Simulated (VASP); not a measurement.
Crystal: Co.

```
Co
1.0
     3.97014    0.00000    0.00000
    -1.98507    3.43825    0.00000
     0.00000    0.00000    2.43370
Co
3
Direct
  0.00000 0.00000 0.00000
  0.33333 0.66667 0.50000
  0.66667 0.33333 0.50000
```

This isn't the form of Co at room conditions, which is hcp.

```yaml
Program: VASP 6.6.1
Task: relaxation of cell and atoms
Functional: PBEsol
Potentials_or_basis: VASP PAW PBE potentials, release 64 (Co)
Cutoff: 600 eV
k_mesh: 9 × 9 × 13
Occupations: fermi-dirac, width 0.1 eV
Spin: no spin polarisation
```

At the start: pressure -20.1 GPa; volume 11.07 Å³/atom.

Where does the relaxation end?

Over 13 steps the energy falls by 67.9 meV/atom and the volume is 10.09 Å³/atom (-8.9 %); space group P6/mmm (No. 191, to 0.1 Å) before and after.

Step by step:
```tsv
step	energy change (eV)	largest force (eV/Å)	pressure (GPa)	volume (Å³)
1	0.0000	0.0000	-20.11	33.22
2	0.1705	0.0000	40.77	26.98
3	-0.2035	0.0000	-0.68	30.33
4	-0.2036	0.0000	-0.06	30.27
5	-0.2036	0.0000	0.44	30.21
6	-0.2037	0.0000	-0.53	30.32
7	-0.2037	0.0000	-0.14	30.28
8	-0.2037	0.0000	-0.11	30.28
9	-0.2037	0.0000	-0.39	30.30
10	-0.2037	0.0000	-0.25	30.28
11	-0.2038	0.0000	-0.29	30.28
12	-0.2038	0.0000	0.02	30.25
13	-0.2038	0.0000	-0.11	30.26
```

Final structure:
```yaml
crystal:
  lattice:
    - [3.85041, 0.00000, 0.00000]
    - [-1.92520, 3.33455, 0.00000]
    - [0.00000, 0.00000, 2.35718]
  atoms:
    - { symbol: Co, position: [0.00000, 0.00000, 0.00000] }
    - { symbol: Co, position: [0.33333, 0.66667, 0.50000] }
    - { symbol: Co, position: [0.66667, 0.33333, 0.50000] }
```

Caveat: the highest band is partly filled, so the run has too few bands; the PAW data sets were made with another functional, which shifts forces and pressure a little; the run has no spin polarisation.

The PBEsol cell relaxation behind this (3 atoms in its input) took 3.3 min on one MPI rank of Intel Xeon 6975P-C (Granite Rapids). Launch command: `mpirun -np 1 vasp_std > vasp.out`. The host was shared, so the time is rough.
